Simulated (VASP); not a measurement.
**Hf2Zr5B: single point with PBE**

The system is Hf2Zr5B.

```xyz
8
Lattice="3.3105 0.0000 0.0000 -1.6553 2.8670 0.0000 0.0000 0.0000 18.1573" Properties=species:S:1:pos:R:3 pbc="T T T"
Zr    0.0000    0.0000   14.0908
Zr    1.6553    0.9557   16.7936
Zr    0.0000    1.9113    1.3637
Zr    0.0000    0.0000    4.0664
Zr    0.0000    0.0000    9.0786
Hf    1.6553    0.9557   11.6212
Hf    0.0000    1.9113    6.5361
B     0.0000    0.0000    0.0000
```

- Program: VASP 6.6.1
- Task: single point
- Functional: PBE
- Potentials or basis: VASP PAW PBE potentials, release 64 (Zr_sv, Hf_pv, B)
- Cutoff: 500 eV
- k mesh: 6 × 6 × 1
- Occupations: gaussian, width 0.2 eV
- Spin: no spin polarisation
- Dipole correction: no
- Further INCAR settings: ALGO = Normal; EDIFF = 1e-06; NBANDS = 52

- Pressure: -0.1 GPa
- Largest force: 0.018 eV/Å
- Band gap on the k mesh: zero (an odd number of electrons rules out a gap without spin polarisation)

Forces on the atoms (eV/Å):
```
Zr   0.000  0.000 -0.011
Zr   0.000  0.000 -0.018
Zr   0.000  0.000  0.018
Zr   0.000  0.000  0.011
Zr   0.000  0.000  0.000
Hf   0.000  0.000 -0.006
Hf   0.000  0.000  0.006
B    0.000  0.000  0.000
```

Levels at points of the mesh, in eV from the Fermi level:
| k point | band 39 | band 40 | band 41 | band 42 | band 43 | band 44 | band 45 | band 46 |
| --- | --- | --- | --- | --- | --- | --- | --- | --- |
| (0.00, 0.00, 0.00) | 0.77 | 0.77 | 0.80 | 0.80 | 0.81 | 0.83 | 0.98 | 0.98 |
| (0.50, 0.00, 0.00) | -0.62 | -0.62 | -0.26 | -0.19 | 0.66 | 0.71 | 1.08 | 1.19 |

It took 2.1 min on 1 thread of Intel(R) Xeon(R) Processor (Emerald Rapids) (shared host), peak memory 0.29 GiB.

Caveat: the k points lie up to 0.37 Å⁻¹ apart, too coarse for converged energies and pressures of a metal; spin-orbit coupling is left out, which moves the levels of the heavy elements.
